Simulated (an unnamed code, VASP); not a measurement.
**One calculation of Fe, two programs**

The input INCAR:

```
PREC     = Accurate       # precision mode
ENCUT    = 520            # plane-wave cutoff, eV
EDIFF    = 1E-6           # SCF threshold, eV
ISMEAR   = -1             # smearing method
SIGMA    = 0.05           # smearing width, eV
LREAL    = False          # projectors in reciprocal space
LASPH    = True           # aspherical terms in the spheres
NELM     = 150            # most SCF steps
ALGO     = Normal         # electronic algorithm
ISIF     = 2              # what is computed and relaxed
LWAVE    = False          # write WAVECAR
LCHARG   = False          # write CHGCAR
ISPIN    = 2              # spin polarisation
MAGMOM   = 2.5            # initial moments
LORBIT   = 11             # projections on sites
LMAXMIX  = 4              # l up to which the mixer works
NBANDS   = 14             # bands
```

Contents of KPOINTS:

```
regular mesh
0
Gamma
  21 21 21
```

Contents of POSCAR:

```
Fe
1.0
   -1.3757097536      1.3757097536      1.3757097536
    1.3757097536     -1.3757097536      1.3757097536
    1.3757097536      1.3757097536     -1.3757097536
Fe
1
Direct
    0.0000000000      0.0000000000      0.0000000000
```

Input for the unnamed code:

```yaml
crystal:
  lattice:
    - [-1.3757097536, 1.3757097536, 1.3757097536]
    - [1.3757097536, -1.3757097536, 1.3757097536]
    - [1.3757097536, 1.3757097536, -1.3757097536]
  atoms:
    - { symbol: Fe, position: [0.0, 0.0, 0.0], spin: 2.5 }
magnetization:
  spin_polarized: true
kpoints:
  mp_grid: { grid: [21, 21, 21] }
  band_path:
    path:
      - [0.0, 0.0, 0.0]
      - [0.5, -0.5, 0.5]
      - [0.0, 0.0, 0.5]
      - [0.0, 0.0, 0.0]
      - [0.25, 0.25, 0.25]
      - [0.5, -0.5, 0.5]
      - [0.25, 0.25, 0.25]
      - [0.0, 0.0, 0.5]
    npoints: 14
scf:
  occupations: { method: fermi_dirac, width: 0.05 }
hamiltonian:
  xc: lda
  pseudopotentials: { kind: all_electron, lapw: { basis_error: 0.001 } }
output:
  forces: true
  stress: true
  eigenvalues: true
  populations: true
  dos: { projected: true, de: 0.2, e_range: [-14, 8] }
```

Alike in both runs: task single point; functional LDA; k mesh 21 × 21 × 21; occupations fermi-dirac, width 0.05 eV; collinear spin.

|  | VASP | unnamed code |
| --- | --- | --- |
| version | VASP 6.6.1 | unnamed code |
| potentials or method | VASP PAW LDA potentials, release 64 (Fe), cutoff 520 eV | all-electron LAPW, scalar-relativistic |

|  | VASP | unnamed code | unnamed code less VASP |
| --- | --- | --- | --- |
| pressure (GPa) | -1.0 | -0.2 | +0.84 |
| net moment per atom (μB) | 1.97 | 2.01 | +0.034 |
| size of the moment on the site where the two differ most (μB) | 1.94 | 2.03 | +0.088 |

LDA's correlation is that of Perdew and Zunger in VASP and of Perdew and Wang (1992) in the unnamed code. Site moments also hang on the region over which each program counts them. The unnamed code ran all-electron here, and VASP with PAW potentials.

How long it took:

|  | unnamed code | VASP |
| --- | --- | --- |
| wall time | 39 s | not given |
| run on | 1 thread | 1 core |
| processor | Arm Neoverse V2 | AMD EPYC 9R45 (Zen 5) |
| launch command | `dft run input.yaml --threads 1 --pin off --max-ram 3072MiB --backend cpu --events-out ev --progress --plain --runs-dir out` | `mpirun -np 1 vasp_std > vasp.out` |

Each time is that of a single run on a host shared with other jobs, which can slow it. A time includes anything else that the run computed. The unnamed code was a development build.
